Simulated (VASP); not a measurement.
# Cu in VASP: further runs, part 2 of 3

VASP 6.6.1.

## 4. Single point, PBE (biaxial strain in the a-b plane: -6.0 %)

Contents of INCAR:

```
SYSTEM = Cu
  PREC = Accurate
  ENCUT = 520
  EDIFF = 1E-6
  ISMEAR = 0
  SIGMA = 0.1
  LREAL = .FALSE.
  LASPH = .TRUE.
  NELM = 60
  ALGO = Fast
  ISIF = 2
  LWAVE = .FALSE.
  LCHARG = .TRUE.
  GGA = PE
  LELF = .TRUE.
  LVHAR = .TRUE.
  NBANDS = 18
```

Contents of KPOINTS:

```
regular mesh
0
G
  20 20 14
  0 0 0
```

Contents of POSCAR:

```
Cu
1.0
    1.7060073208      1.7060073208      0.0000000000
   -1.7060073208      1.7060073208      0.0000000000
    0.0000000000      0.0000000000      3.7604757113
Cu
2
Direct
    0.0000000000      0.0000000000      0.0000000000
    0.5000000000      0.5000000000      0.5000000000
```

Potentials or basis: VASP PAW PBE potentials, release 64 (Cu).

Run with:

```sh
> cat potpaw_PBE.64/Cu/POTCAR > POTCAR
> mpirun -np 1 vasp_std > vasp.out
```

OUTCAR:

```text
SYSTEM = Cu
   PREC = Accurate
   ENCUT = 520
   EDIFF = 1E-6
   ISMEAR = 0
   LREAL = .FALSE.
   LASPH = .TRUE.
   NELM = 60
   ISIF = 2
   GGA = PE

 ion  position               nearest neighbor table
   1  0.000  0.000  0.000-   2 2.54   2 2.54   2 2.54   2 2.54   2 2.54   2 2.54   2 2.54   2 2.54

   2  0.500  0.500  0.500-   1 2.54   1 2.54   1 2.54   1 2.54   1 2.54   1 2.54   1 2.54   1 2.54

  LATTYP: Found a simple tetragonal cell.
 ALAT       =     2.4126586906
 C/A-ratio  =     1.5586438836

  Lattice vectors:

 A1 = (   1.7060073208,   1.7060073208,   0.0000000000)
 A2 = (  -1.7060073208,   1.7060073208,   0.0000000000)
 A3 = (   0.0000000000,   0.0000000000,   3.7604757113)

Analysis of symmetry for initial positions (statically):
=====================================================================
 Subroutine PRICEL returns following result:

  LATTYP: Found a body centered tetragonal cell.
 ALAT       =     2.4126586906
 C/A-ratio  =     1.5586438836

  Lattice vectors:

 A1 = (   1.7060073208,   0.0000000000,  -1.8802378557)
 A2 = (  -1.7060073208,   0.0000000000,  -1.8802378556)
 A3 = (   0.0000000000,   1.7060073208,   1.8802378556)

   2 primitive cells build up your supercell.

 Routine SETGRP: Setting up the symmetry group for a
 simple tetragonal supercell.

 Subroutine GETGRP returns: Found 16 space group operations
 (whereof 16 operations were pure point group operations)
 out of a pool of 16 trial point group operations.

The static configuration has the point symmetry D_4h.

Analysis of symmetry for dynamics (positions and initial velocities):
=====================================================================
 Subroutine PRICEL returns following result:

  LATTYP: Found a body centered tetragonal cell.
 ALAT       =     2.4126586906
 C/A-ratio  =     1.5586438836

  Lattice vectors:

 A1 = (   1.7060073208,   0.0000000000,  -1.8802378557)
 A2 = (  -1.7060073208,   0.0000000000,  -1.8802378556)
 A3 = (   0.0000000000,   1.7060073208,   1.8802378556)

   2 primitive cells build up your supercell.

 Routine SETGRP: Setting up the symmetry group for a
 simple tetragonal supercell.

 Subroutine GETGRP returns: Found 16 space group operations
 (whereof 16 operations were pure point group operations)
 out of a pool of 16 trial point group operations.

The dynamic configuration has the point symmetry D_4h.

 Subroutine INISYM returns: Found 16 space group operations
 (whereof 16 operations are pure point group operations),
 and found     2 'primitive' translations

----------------------------------------------------------------------------------------

                                     Primitive cell

  volume of cell :      10.9447

  direct lattice vectors                    reciprocal lattice vectors
     1.706007321  0.000000000 -1.880237856     0.293081978  0.293081978 -0.265923802
    -1.706007321  0.000000000 -1.880237856    -0.293081978  0.293081978 -0.265923802
     0.000000000  1.706007321  1.880237856     0.000000000  0.586163956  0.000000000

  length of vectors
     2.538849222  2.538849222  2.538849222     0.492452597  0.492452597  0.586163956

  position of ions in fractional coordinates (direct lattice)
     0.000000000  0.000000000  0.000000000

  ion indices of the primitive-cell ions
   primitive index   ion index
                 1           1

----------------------------------------------------------------------------------------

 KPOINTS: regular mesh

Automatic generation of k-mesh.
 Grid dimensions read from file:
 generate k-points for:   20   20   14

 Generating k-lattice:

  Cartesian coordinates                     Fractional coordinates (reciprocal lattice)
     0.014654099  0.014654099  0.000000000     0.050000000  0.000000000  0.000000000
    -0.014654099  0.014654099  0.000000000     0.000000000  0.050000000  0.000000000
     0.000000000  0.000000000  0.018994557     0.000000000  0.000000000  0.071428571

  Length of vectors
     0.020724025  0.020724025  0.018994557

  Shift w.r.t. Gamma in fractional coordinates (k-lattice)
     0.000000000  0.000000000  0.000000000

 Subroutine IBZKPT returns following result:
 ===========================================

 Found    528 irreducible k-points:

 Following reciprocal coordinates:
            Coordinates               Weight
  0.000000  0.000000  0.000000      1.000000
  0.050000  0.000000  0.000000      4.000000
  0.100000  0.000000  0.000000      4.000000
  0.150000  0.000000  0.000000      4.000000
  0.200000  0.000000  0.000000      4.000000
  0.250000  0.000000  0.000000      4.000000
[... 16 lines left out ...]
  0.150000  0.100000  0.000000      8.000000
  0.200000  0.100000  0.000000      8.000000
 [... further k-points ...]
   k-points           NKPTS =    528   k-points in BZ     NKDIM =    528   number of bands    NBANDS=     18
   number of dos      NEDOS =    301   number of ions     NIONS =      2
   total plane-waves  NPLWV =   9072
   dimension x,y,z NGX =    18 NGY =   18 NGZ =   28
   dimension x,y,z NGXF=    36 NGYF=   36 NGZF=   56
   ions per type =               2
   NGX,Y,Z   is equivalent  to a cutoff of  12.40, 12.40, 12.38 a.u.
   NGXF,Y,Z  is equivalent  to a cutoff of  24.81, 24.81, 24.76 a.u.
 SYSTEM =  Cu
   PREC   = accura    normal or accurate (medium, high low for compatibility)
   ISTART =      0    job   : 0-new  1-cont  2-samecut
   ICHARG =      2    charge: 1-file 2-atom 10-const
   ISPIN  =      1    spin polarized calculation?
   LNONCOLLINEAR =      F non collinear calculations
   LSORBIT =      F    spin-orbit coupling
   LASPH  =      T    aspherical Exc in radial PAW
   ENCUT  =  520.0 eV  38.22 Ry    6.18 a.u.   4.49  4.49  6.99*2*pi/ulx,y,z
   NELM   =     60;   NELMIN=  2; NELMDL= -5     # of ELM steps
   EDIFF  = 0.1E-05   stopping-criterion for ELM
   LREAL  =      F    real-space projection
   EDIFFG = 0.1E-04   stopping-criterion for IOM
   NSW    =      0    number of steps for IOM
   IBRION =     -1    ionic relax: 0-MD 1-quasi-New 2-CG
   NFREE  =      0    steps in history (QN), initial steepest desc. (CG)
   ISIF   =      2    stress and relaxation
   ISYM   =      2    0-nonsym 1-usesym 2-fastsym
   POTIM  = 0.5000    time-step for ionic-motion
   TEBEG  =    0.0;   TEEND  =   0.0 temperature during run
   PSTRESS=    0.0 pullay stress
   NELECT =      22.0000    total number of electrons
   NUPDOWN=      -1.0000    fix difference up-down
   EMIN   =  10.00;   EMAX   =-10.00  energy-range for DOS
   EFERMI =   0.00;   METHOD = LEGACY
   ISMEAR =     0;   SIGMA  =   0.10  broadening in eV -4-tet -1-fermi 0-gaus
   EFERMI_NEDOS =   21; number of points for ismear=-14 and -15
   IALGO  =     68    algorithm
   IMIX   =      4    mixing-type and parameters
     AMIX     =   0.40;   BMIX     =  1.00
     AMIX_MAG =   1.60;   BMIX_MAG =  1.00
  volume/ion in A,a.u.               =      10.94        73.86
  Fermi-wavevector in a.u.,A,eV,Ry     =   1.639850  3.098868 36.587549  2.689109
  Thomas-Fermi vector in A             =   2.730587
   LORBIT       =      0    0 simple, 1 ext, 2 COOP (PROOUT), +10 PAW based schemes
   GGA     = PE    functional components
   LHFCALC =     F    Hartree Fock is set to
   AEXX    =    0.0000 exact exchange contribution
   IVDW    =     0    specifies the selected vdW correction
   LEPSILON=     F    determine dielectric tensor
   LRPA    =     F    only Hartree local field effects (RPA)
 non-spin polarized calculation
 RMM-DIIS sequential band-by-band and
 Gauss-broadening in eV      SIGMA  =   0.10
  energy-cutoff  :      520.00
  volume of cell :       21.89
 maximum number of plane-waves:       607
 NGX is ok and might be reduce to    18

 number of electron      22.0000016 magnetization

 Free energy of the ion-electron system (eV)
  ---------------------------------------------------
  ext. energy  EPLUGINS =         0.00000000
  ---------------------------------------------------
  free energy    TOTEN  =        -7.31907214 eV

  energy without entropy =       -7.31514407  energy(sigma->0) =       -7.31710811

 E-fermi :   8.5893     XC(G=0): -13.1735

 val. band max:        8.5792326742   @ k =   0.5000   0.1000   0.2857
 cond. band min:       8.5914417592   @ k =   0.3500   0.0000   0.3571
 fundamental gap:      0.0122090850
 Fermi energy:         8.5893014340

 k-point     1 :       0.0000    0.0000    0.0000
  band No.  band energies     occupation
      1      -1.3764      2.00000
      2       3.1211      2.00000
      3       3.7431      2.00000
      4       4.9345      2.00000
      5       5.4969      2.00000
      6       5.4969      2.00000
[... 481 lines left out ...]
      5       5.2778      2.00000
      6       5.3630      2.00000
[... 10 lines left out ...]
     17      28.4485      0.00000
     18      31.7875      0.00000

 [... further k-points ...]
[... 5 lines left out ...]
  --------------------------------------------------------------------------------------
  -------------------------------------------------------------------------------------
  Total        2.8741383      2.8741383      1.5618096      0.0000000      0.0000000      0.0000000
  in kB      210.3699349    210.3699349    114.3152324      0.0000000      0.0000000      0.0000000
  external PRESSURE =     178.3517007 kB  Pullay stress =       0.0000000 kB

 VOLUME and BASIS-vectors are now :
 -----------------------------------------------------------------------------
  energy-cutoff  :      520.00
  volume of cell :       21.89
      direct lattice vectors                 reciprocal lattice vectors
     1.706007321  1.706007321  0.000000000     0.293081978  0.293081978  0.000000000
    -1.706007321  1.706007321  0.000000000    -0.293081978  0.293081978  0.000000000
     0.000000000  0.000000000  3.760475711     0.000000000  0.000000000  0.265923802

 POSITION                                       TOTAL-FORCE (eV/Angst)
 -----------------------------------------------------------------------------------
      0.00000      0.00000      0.00000         0.000000     -0.000000     -0.000000
      0.00000      1.70601      1.88024        -0.000000      0.000000      0.000000
 -----------------------------------------------------------------------------------
    total drift:                                0.000000     -0.000000     -0.000000

  FREE ENERGIE OF THE ION-ELECTRON SYSTEM (eV)
  ---------------------------------------------------
  free  energy   TOTEN  =        -7.3190721404 eV

  energy  without entropy=       -7.3151440718  energy(sigma->0) =       -7.31710811
```

OSZICAR:

```text
N       E                     dE             d eps       ncg     rms          rms(c)
DAV:   1     0.121051283639E+03    0.12105E+03   -0.10666E+04 21196   0.224E+03
DAV:   2    -0.265005108952E+01   -0.12370E+03   -0.11739E+03 19052   0.291E+02
DAV:   3    -0.910131676178E+01   -0.64513E+01   -0.62080E+01 21106   0.886E+01
DAV:   4    -0.917275721535E+01   -0.71440E-01   -0.71387E-01 21854   0.100E+01
DAV:   5    -0.917371970456E+01   -0.96249E-03   -0.96246E-03 23078   0.101E+00    0.109E+01
RMM:   6    -0.787354654967E+01    0.13002E+01   -0.97404E+00 22247   0.553E+01    0.545E+00
RMM:   7    -0.734982835110E+01    0.52372E+00   -0.15665E+00 22082   0.230E+01    0.158E+00
RMM:   8    -0.732230450418E+01    0.27524E-01   -0.68672E-02 22886   0.246E+00    0.505E-01
RMM:   9    -0.731856984854E+01    0.37347E-02   -0.22322E-02 22816   0.287E+00    0.830E-02
RMM:  10    -0.731905138208E+01   -0.48153E-03   -0.39436E-03 24637   0.570E-01    0.290E-02
RMM:  11    -0.731907164037E+01   -0.20258E-04   -0.75478E-04 22930   0.485E-01    0.479E-02
RMM:  12    -0.731906357506E+01    0.80653E-05   -0.21802E-04 24355   0.186E-01    0.139E-02
RMM:  13    -0.731907114098E+01   -0.75659E-05   -0.76302E-05 22827   0.829E-02    0.101E-02
RMM:  14    -0.731907214036E+01   -0.99937E-06   -0.92096E-06 18747   0.327E-02
   1 F= -.73190721E+01 E0= -.73171081E+01  d E =-.392807E-02
```

stdout:

```text
POSCAR found type information on POSCAR Cu
 POSCAR found :  1 types and       2 ions
 scaLAPACK will be used
 LDA part: xc-table for (Slater+PW92), standard interpolation
 POSCAR, INCAR and KPOINTS ok, starting setup
 FFT: planning ... GRIDC
 FFT: planning ... GRID_SOFT
 FFT: planning ... GRID
 WAVECAR not read
 entering main loop
WARNING in EDDRMM: call to ZHEGV failed, returncode =   6  3     17
WARNING in EDDRMM: call to ZHEGV failed, returncode =   6  3     16
WARNING in EDDRMM: call to ZHEGV failed, returncode =   6  3     16
WARNING in EDDRMM: call to ZHEGV failed, returncode =   6  3     17
WARNING in EDDRMM: call to ZHEGV failed, returncode =   8  4     18
WARNING in EDDRMM: call to ZHEGV failed, returncode =   6  3     17
```

It took 3.8 min on 1 thread of AMD EPYC 7R43 (Zen 3), shared host; peak memory 0.23 GiB.

Results:

* Free energy: -7.3191 eV
* Pressure: 17.8 GPa
* Band gap on the k mesh: zero (bands 11 and 12 overlap by 8.53 eV)

Levels at points of the mesh, in eV from the Fermi level:
| k point | band 8 | band 9 | band 10 | band 11 | band 12 | band 13 | band 14 | band 15 |
| --- | --- | --- | --- | --- | --- | --- | --- | --- |
| (0.00, 0.00, 0.00) | -2.12 | -1.72 | -1.61 | -1.61 | 0.07 | 5.95 | 15.33 | 15.33 |
| (0.50, 0.00, 0.00) | -2.68 | -2.26 | -2.26 | 0.01 | 0.01 | 9.34 | 9.34 | 10.28 |
| (0.50, 0.50, 0.00) | -1.77 | -1.38 | -1.38 | 2.20 | 2.20 | 8.54 | 8.54 | 12.91 |
| (0.00, 0.00, 0.50) | -2.42 | -2.42 | -2.42 | -1.92 | -1.92 | 16.35 | 16.35 | 19.05 |
| (0.50, 0.00, 0.50) | -1.83 | -1.65 | -1.65 | -1.22 | -1.22 | 4.18 | 4.18 | 19.75 |
| (0.50, 0.50, 0.50) | -2.44 | -1.38 | -1.38 | 6.60 | 6.60 | 6.60 | 6.60 | 9.26 |

Caveat: the cell differs from its parent crystal (biaxial strain in the a-b plane: -6.0 %); the stress differs along the axes, from 11 to 21 GPa.

[end of part 2 of 3]
